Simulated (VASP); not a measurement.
# MgS (I-4m2) in VASP: a series of runs, part 2 of 2

VASP 6.6.1.

**3. Single point, PBEsol (strained cell)**

Input file INCAR:

```
ALGO = Normal
EDIFF = 1E-6
ENCUT = 600
GGA = PS
GGA_COMPAT = False
ISIF = 2
ISMEAR = 0
LASPH = True
LCHARG = False
LREAL = False
LWAVE = False
NBANDS = 11
NELM = 120
PREC = Accurate
SIGMA = 0.02
```

Input file KPOINTS:

```
k-points
0
Gamma
  6 6 6
```

Input file POSCAR:

```
MgS
1.0
    0.0000000000      2.7974445212      2.8545522607
    2.7974445212      0.0000000000      2.8545522607
    2.7974445212      2.7974445212      0.0000000000
Mg S
1 1
Direct
    0.0000000000      0.0000000000      0.0000000000
    0.2500000000      0.2500000000      0.2500000000
```

Potentials or basis: VASP PAW PBE potentials, release 64 (Mg, S).

Command:

```sh
$ cat potpaw_PBE.64/Mg/POTCAR potpaw_PBE.64/S/POTCAR > POTCAR
$ mpirun -np 1 vasp_std > vasp.out
```

OUTCAR:

```text
EDIFF = 1E-6
   ENCUT = 600
   GGA = PS
   ISIF = 2
   ISMEAR = 0
   LASPH = True
   LREAL = False
   NELM = 120
   PREC = Accurate

 ion  position               nearest neighbor table
   1  0.000  0.000  0.000-   2 2.44   2 2.44   2 2.44   2 2.44
   2  0.250  0.250  0.250-   1 2.44   1 2.44   1 2.44   1 2.44

  LATTYP: Found a body centered tetragonal cell.
 ALAT       =     3.9561839819
 C/A-ratio  =     1.4430836755

  Lattice vectors:

 A1 = (  -2.7974445212,   0.0000000000,   2.8545522607)
 A2 = (   2.7974445212,   0.0000000000,   2.8545522607)
 A3 = (   0.0000000000,   2.7974445212,  -2.8545522607)

Analysis of symmetry for initial positions (statically):
=====================================================================
 Subroutine PRICEL returns:
 Original cell was already a primitive cell.

 Routine SETGRP: Setting up the symmetry group for a
 body centered tetragonal supercell.

 Subroutine GETGRP returns: Found  8 space group operations
 (whereof  8 operations were pure point group operations)
 out of a pool of 16 trial point group operations.

The static configuration has the point symmetry D_2d.

Analysis of symmetry for dynamics (positions and initial velocities):
=====================================================================
 Subroutine PRICEL returns:
 Original cell was already a primitive cell.

 Routine SETGRP: Setting up the symmetry group for a
 body centered tetragonal supercell.

 Subroutine GETGRP returns: Found  8 space group operations
 (whereof  8 operations were pure point group operations)
 out of a pool of 16 trial point group operations.

The dynamic configuration has the point symmetry D_2d.

 Subroutine INISYM returns: Found  8 space group operations
 (whereof  8 operations are pure point group operations),
 and found     1 'primitive' translations

----------------------------------------------------------------------------------------

                                     Primitive cell

[... 112 lines left out ...]
  Fermi-wavevector in a.u.,A,eV,Ry     =   0.922730  1.743706 11.584410  0.851430
  Thomas-Fermi vector in A             =   2.048289
   LORBIT       =      0    0 simple, 1 ext, 2 COOP (PROOUT), +10 PAW based schemes
   GGA     = PS    functional components
   LHFCALC =     F    Hartree Fock is set to
   AEXX    =    0.0000 exact exchange contribution
   IVDW    =     0    specifies the selected vdW correction
   LEPSILON=     F    determine dielectric tensor
   LRPA    =     F    only Hartree local field effects (RPA)
 non-spin polarized calculation
 Gauss-broadening in eV      SIGMA  =   0.02
  energy-cutoff  :      600.00
  volume of cell :       44.68
 maximum number of plane-waves:      1516
   NGX = 15   NGY = 15   NGZ = 15

 number of electron       7.9999999 magnetization

 Free energy of the ion-electron system (eV)
  ---------------------------------------------------
  ext. energy  EPLUGINS =         0.00000000
  ---------------------------------------------------
  free energy    TOTEN  =        -8.91603297 eV

  energy without entropy =       -8.91603297  energy(sigma->0) =       -8.91603297

 E-fermi :   1.2581     XC(G=0):  -8.6367

 val. band max:        1.1185227645   @ k =   0.0000   0.0000   0.0000
 cond. band min:       4.4696487689   @ k =   0.0000   0.0000   0.0000
 fundamental gap:      3.3511260043
 Fermi energy:         1.2580693256

 k-point     1 :       0.0000    0.0000    0.0000
  band No.  band energies     occupation
      1     -10.2213      2.00000
      2       1.0633      2.00000
      3       1.1185      2.00000
      4       1.1185      2.00000
      5       4.4696      0.00000
      6       8.9993      0.00000
      7       9.0199      0.00000
      8       9.0199      0.00000
      9      11.7355      0.00000
     10      12.0891      0.00000
     11      14.6124      0.00000
[... 309 lines left out ...]
 k-point    24 :       0.5000    0.0000    0.3333
  band No.  band energies     occupation
      1      -9.3270      2.00000
      2      -1.5685      2.00000
      3      -0.3401      2.00000
      4       0.1611      2.00000
      5       5.5132      0.00000
      6       7.3859      0.00000
      7      10.5967      0.00000
      8      11.4614      0.00000
      9      12.8610      0.00000
     10      14.6887      0.00000
     11      15.7202      0.00000

 [... further k-points ...]
[... 5 lines left out ...]
  --------------------------------------------------------------------------------------
  -------------------------------------------------------------------------------------
  Total        0.1836623      0.1836623      0.0693539      0.0000000      0.0000000      0.0000000
  in kB        6.5862712      6.5862712      2.4870838      0.0000000      0.0000000      0.0000000
  external PRESSURE =       5.2198754 kB  Pullay stress =       0.0000000 kB

 VOLUME and BASIS-vectors are now :
 -----------------------------------------------------------------------------
  energy-cutoff  :      600.00
  volume of cell :       44.68
      direct lattice vectors                 reciprocal lattice vectors
     0.000000000  2.797444521  2.854552261    -0.178734554  0.178734554  0.175158818
     2.797444521  0.000000000  2.854552261     0.178734554 -0.178734554  0.175158818
     2.797444521  2.797444521  0.000000000     0.178734554  0.178734554 -0.175158818

 POSITION                                       TOTAL-FORCE (eV/Angst)
 -----------------------------------------------------------------------------------
      0.00000      0.00000      0.00000         0.000000      0.000000      0.000000
      1.39872      1.39872      1.42728        -0.000000     -0.000000     -0.000000
 -----------------------------------------------------------------------------------
    total drift:                               -0.000000     -0.000000     -0.000000

  FREE ENERGIE OF THE ION-ELECTRON SYSTEM (eV)
  ---------------------------------------------------
  free  energy   TOTEN  =        -8.9160329738 eV

  energy  without entropy=       -8.9160329738  energy(sigma->0) =       -8.91603297
```

OSZICAR:

```text
N       E                     dE             d eps       ncg     rms          rms(c)
DAV:   1     0.267113772251E+02    0.26711E+02   -0.37421E+03   660   0.652E+02
DAV:   2    -0.722597260005E+01   -0.33937E+02   -0.32269E+02   827   0.105E+02
DAV:   3    -0.938038315745E+01   -0.21544E+01   -0.21504E+01   812   0.283E+01
DAV:   4    -0.939875045863E+01   -0.18367E-01   -0.18365E-01   795   0.321E+00
DAV:   5    -0.939896624956E+01   -0.21579E-03   -0.21579E-03   847   0.345E-01    0.376E+00
DAV:   6    -0.895466343494E+01    0.44430E+00   -0.10819E+00   726   0.383E+00    0.275E+00
DAV:   7    -0.891481684433E+01    0.39847E-01   -0.23422E-01   780   0.193E+00    0.207E+00
DAV:   8    -0.891665981963E+01   -0.18430E-02   -0.14812E-02   732   0.733E-01    0.106E+00
DAV:   9    -0.891594912852E+01    0.71069E-03   -0.18470E-03   785   0.214E-01    0.357E-01
DAV:  10    -0.891602140562E+01   -0.72277E-04   -0.22481E-04   768   0.732E-02    0.341E-02
DAV:  11    -0.891603354274E+01   -0.12137E-04   -0.11831E-05   783   0.182E-02    0.498E-02
DAV:  12    -0.891603297377E+01    0.56897E-06   -0.13070E-06   779   0.502E-03
   1 F= -.89160330E+01 E0= -.89160330E+01  d E =-.751988E-25
```

stdout:

```text
POSCAR found type information on POSCAR MgS
 POSCAR found :  2 types and       2 ions
 scaLAPACK will be used
 -----------------------------------------------------------------------------
|                                                                             |
|                                                                             |
|     You enforced a specific xc type in the INCAR file but a different       |
|     I HOPE YOU KNOW WHAT YOU ARE DOING!                                     |
|                                                                             |
 -----------------------------------------------------------------------------

 LDA part: xc-table for (Slater+PW92), standard interpolation
 POSCAR, INCAR and KPOINTS ok, starting setup
 FFT: planning ... GRIDC
 FFT: planning ... GRID_SOFT
 FFT: planning ... GRID
 WAVECAR not read
 entering main loop
```

Run time: 11 s. Hardware: 1 thread of Intel Xeon 8481C, shared host; peak memory 0.18 GiB.

What came out:

```
Free energy            : -8.9160 eV
Pressure               : 0.5 GPa
Band gap on the k mesh : 3.35 eV
```

Levels at points of the mesh, in eV from the valence-band top:
```
           k point  band 2  band 3  band 4  band 5  band 6  band 7
(0.00, 0.00, 0.00)   -0.06    0.00    0.00    3.35    7.88    7.90
(0.50, 0.00, 0.00)   -3.26   -0.41   -0.30    5.02    7.45    7.64
(0.50, 0.50, 0.00)   -2.98   -1.02   -1.02    3.71    5.64   11.00
(0.50, 0.00, 0.50)   -2.88   -1.12   -1.11    3.66    5.50   11.23
```

Caveat: the cell differs from its parent crystal (strained cell); the PAW data sets were made with another functional, which shifts forces and pressure a little. A k mesh can miss the band edges.

**4. Single point, PBEsol (strained cell)**

Input file INCAR:

```
SYSTEM = MgS
ALGO     = Normal         ! electronic algorithm
EDIFF    = 1E-6           ! SCF threshold, eV
ENCUT    = 600            ! plane-wave cutoff, eV
GGA      = PS             ! functional
GGA_COMPAT= .False.      
ISIF     = 2              ! what is computed and relaxed
ISMEAR   = 0              ! smearing method
LASPH    = .True.         ! aspherical terms in the spheres
LCHARG   = .False.        ! write CHGCAR
LREAL    = .False.        ! projectors in reciprocal space
LWAVE    = .False.        ! write WAVECAR
NBANDS   = 11             ! bands
NELM     = 120            ! most SCF steps
PREC     = Accurate       ! precision mode
SIGMA    = 0.02           ! smearing width, eV
```

Input file KPOINTS:

```
k-points
0
Gamma
  6 6 6
  0 0 0
```

Input file POSCAR:

```
MgS
1.0
    0.0000000000      2.7974445212      2.8426557458
    2.7974445212      0.0000000000      2.8426557458
    2.7974445212      2.7974445212      0.0000000000
Mg S
1 1
Direct
    0.0000000000      0.0000000000      0.0000000000
    0.2500000000      0.2500000000      0.2500000000
```

Command:

```sh
$ cat potpaw_PBE.64/Mg/POTCAR potpaw_PBE.64/S/POTCAR > POTCAR
$ mpirun -np 1 vasp_std > vasp.out
```

Run time: 11 s. Hardware: 1 thread of Intel Xeon 8481C, shared host; peak memory 0.18 GiB.

It converged, with:

| Quantity | Value |
| --- | --- |
| Free energy | -8.9155 eV |
| Pressure | 0.8 GPa |
| Band gap on the k mesh | 3.38 eV |

Stress tensor (GPa, compression positive):
```
0.89 0.00 0.00
0.00 0.89 0.00
0.00 0.00 0.57
```

Levels at points of the mesh, in eV from the valence-band top:
```csv
k point,band 1,band 2,band 3,band 4,band 5,band 6,band 7,band 8
"(0.00, 0.00, 0.00)",-11.35,-0.04,0.00,0.00,3.38,7.90,7.91,7.91
"(0.50, 0.00, 0.00)",-10.63,-3.27,-0.39,-0.31,5.05,7.48,7.63,8.50
"(0.50, 0.50, 0.00)",-10.41,-2.97,-1.03,-1.03,3.70,5.63,11.08,12.35
"(0.50, 0.00, 0.50)",-10.38,-2.90,-1.12,-1.11,3.67,5.52,11.26,12.11
```

Caveat: the cell differs from its parent crystal (strained cell); the PAW data sets were made with another functional, which shifts forces and pressure a little.

**5. The runs side by side**

```csv
task,cell,cutoff (eV),gap on the mesh (eV),pressure (GPa)
relaxation of the atoms,"atoms relaxed from a = 3.988, b = 3.988, c = 3.956 Å, angles 60.3, 60.3, 59.5°, 2 atoms",520,3.38,0.8
single point,"a = 3.997, b = 3.997, c = 3.956 Å, angles 60.3, 60.3, 59.3°, 2 atoms",600,3.35,0.5
single point,"a = 3.988, b = 3.988, c = 3.956 Å, angles 60.3, 60.3, 59.5°, 2 atoms",600,3.38,0.8
```

Alike in all rows: level PBEsol; potentials or basis VASP PAW PBE potentials, release 64 (Mg, S); no spin polarisation; k mesh 6 × 6 × 6; smearing gaussian 0.02 eV.

Caveats: the PAW data sets were made with another functional, which shifts forces and pressure a little.

Total energies depend on the potentials used, so only differences within one code and one set of settings carry meaning.
